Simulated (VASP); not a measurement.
Input of a VASP 6.6.1 run:

The input INCAR:

```
SYSTEM = InCu3O3
ALGO = Normal
EDIFF = 1E-6
ENCUT = 820
GGA = PE
GGA_COMPAT = .FALSE.
ISIF = 2
ISMEAR = 0
ISPIN = 2
LASPH = .TRUE.
LCHARG = .TRUE.
LELF = .TRUE.
LMAXMIX = 4
LORBIT = 11
LREAL = .FALSE.
LVHAR = .TRUE.
LWAVE = .FALSE.
MAGMOM = 0 0 1 1 1 1 1 1 0 0 0 0 0 0
NBANDS = 105
NELM = 200
PREC = Accurate
SIGMA = 0.15
```

The input KPOINTS:

```
k-points
0
G
  3 3 3
  0 0 0
```

The input POSCAR:

```
InCu3O3
1.0
    3.1904205634      1.8419901695      5.0601154568
   -3.1904205634      1.8419901695      5.0601154568
    0.0000000000     -3.6839803438      5.0601154550
In Cu O
2 6 6
Direct
    0.5000000000      0.5000000000      0.5000000000
    0.0000000000      0.0000000000      0.0000000000
    0.5000000000      0.0000000000      0.0000000000
    0.5000000000      0.5000000000      0.0000000000
    0.0000000000      0.0000000000      0.5000000000
    0.5000000000      0.0000000000      0.5000000000
    0.0000000000      0.5000000000      0.5000000000
    0.0000000000      0.5000000000      0.0000000000
    0.3366896777      0.7500000000      0.1633103223
    0.6633103223      0.2500000000      0.8366896777
    0.7500000000      0.1633103223      0.3366896777
    0.2500000000      0.8366896777      0.6633103223
    0.8366896777      0.6633103223      0.2500000000
    0.1633103223      0.3366896777      0.7500000000
```

Potentials or basis: VASP PAW PBE potentials, release 64 (In_d, Cu_sv_GW, O).

The run is started by

```console
$ cat potpaw_PBE.64/In_d/POTCAR potpaw_PBE.64/Cu_sv_GW/POTCAR potpaw_PBE.64/O/POTCAR > POTCAR
$ mpirun -np 1 vasp_std > vasp.out
```

Problem. What does it give for the net moment?

Solution. 0.00 μB per cell.

Problem. Estimate the largest force.

Solution. 0.021 eV/Å.

Problem. Estimate the band gap on the k mesh.

Solution. Zero (filled and empty bands touch).

Problem. What does it give for the pressure?

Solution. -0.3 GPa.

Forces in eV/Å, atoms in the order of the input:
```
In   0.000  0.000  0.000
In   0.000  0.000  0.000
Cu   0.000  0.000  0.000
Cu   0.000  0.000  0.000
Cu   0.000  0.000  0.000
Cu   0.000  0.000  0.000
Cu   0.000  0.000  0.000
Cu   0.000  0.000  0.000
O   -0.011 -0.018  0.000
O    0.011  0.018  0.000
O   -0.011  0.018  0.000
O    0.011 -0.018  0.000
O   -0.021  0.000  0.000
O    0.021  0.000  0.000
```

Caveat: the k points lie up to 0.40 Å⁻¹ apart; semilocal functionals underestimate gaps, and a narrow one can read as zero; spin-orbit coupling is left out, which moves the levels of the heavy elements. With open d or f shells a metallic result of PBE can be an artefact of self-interaction; +U or a hybrid may open a gap.

Cost: the PBE single point behind this (14 atoms in its input) took 16 min (wall time) on one MPI rank of Intel Xeon Platinum 8559C (Emerald Rapids). The host was shared with other jobs, which can slow a run.
